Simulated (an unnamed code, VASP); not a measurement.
# One calculation of AlP, two programs

```
Al P
1.0
     0.00000    2.72550    2.72550
     2.72550    0.00000    2.72550
     2.72550    2.72550    0.00000
Al P
1 1
Direct
  0.00000 0.00000 0.00000
  0.25917 0.25917 0.24083
```

Alike in both runs: task single point; functional PBE; k mesh 6 × 6 × 6; no spin polarisation.

|  | VASP | unnamed code |
| --- | --- | --- |
| version | VASP 6.6.1 | unnamed code |
| potentials or method | VASP PAW PBE potentials, release 64 (Al, P), cutoff 500 eV | plane waves, PAW |
| occupations | gaussian, width 0.01 eV | fixed |
| valence electrons in the cell | 8 | 8 |

```csv
,VASP,unnamed code,unnamed code less VASP
rms of the force components (eV/Å),0.299,0.300,+0.0011
```

Atom by atom the forces differ by 0.001 eV/Å (rms over components).
